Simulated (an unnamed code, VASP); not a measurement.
# One calculation of CuF2, two programs

```xyz
6
Lattice="4.5032 0.0000 0.0000 0.0000 4.5032 0.0000 0.0000 0.0000 3.2733" Properties=species:S:1:pos:R:3 pbc="T T T"
Cu    0.0000    0.0000    0.0000
Cu    2.2516    2.2516    1.6366
F     1.3260    1.3260    0.0000
F     0.9256    3.5775    1.6366
F     3.1772    3.1772    0.0000
F     3.5775    0.9256    1.6366
```

Alike in both runs: functional r2SCAN; dispersion D4; k mesh 4 × 4 × 5; collinear spin.

The unnamed code relaxed the structure, and its values are those at the end. VASP's run is a single point on that final structure, the one shown.

|  | VASP | unnamed code |
| --- | --- | --- |
| version | VASP 6.6.1 | unnamed code |
| potentials or method | VASP PAW PBE potentials, release 64 (Cu, F) | PAW plane waves |
| plane-wave cutoff (eV) | 660 | 500 |
| occupations | fermi-dirac, width 0.1 eV | fermi-dirac |
| valence electrons in the cell | 50 | 66 |

|  | VASP | unnamed code | unnamed code less VASP |
| --- | --- | --- | --- |
| gap on the k mesh at the Fermi level (eV) | none | none | - |
| pressure (GPa) | 0.1 | 0.0 | -0.07 |
| rms of the force components (eV/Å) | 0.037 | 0.000 | -0.0365 |
| net moment per atom (μB) | 0.33 | 0.33 | 0.000 |
| size of the moment on the site where the two differ most (μB) | 0.80 | 0.78 | -0.014 |

VASP's potentials were made for PBE, not for r2SCAN. Site moments also hang on the region over which each program counts them. A gap of «none» marks a metal or a gap that the smearing closes. VASP's potentials hold 50 valence electrons a cell and the unnamed code's 66, so a difference there can come from the potentials and not from the codes.

The k mesh is coarse, so the values compare programs but aren't converged.

Time and hardware:

- unnamed code: 162 s of wall time on 1 thread of an Arm Neoverse V2, started by `dft run input.yaml --threads 1 --pin off --max-ram 2560MiB --backend cpu --events-out ev --progress --plain --runs-dir out`.

Each time is that of a single run on a shared host, so it is rough. The unnamed code's time covers its whole relaxation, of 10 steps. The unnamed code was a development build.
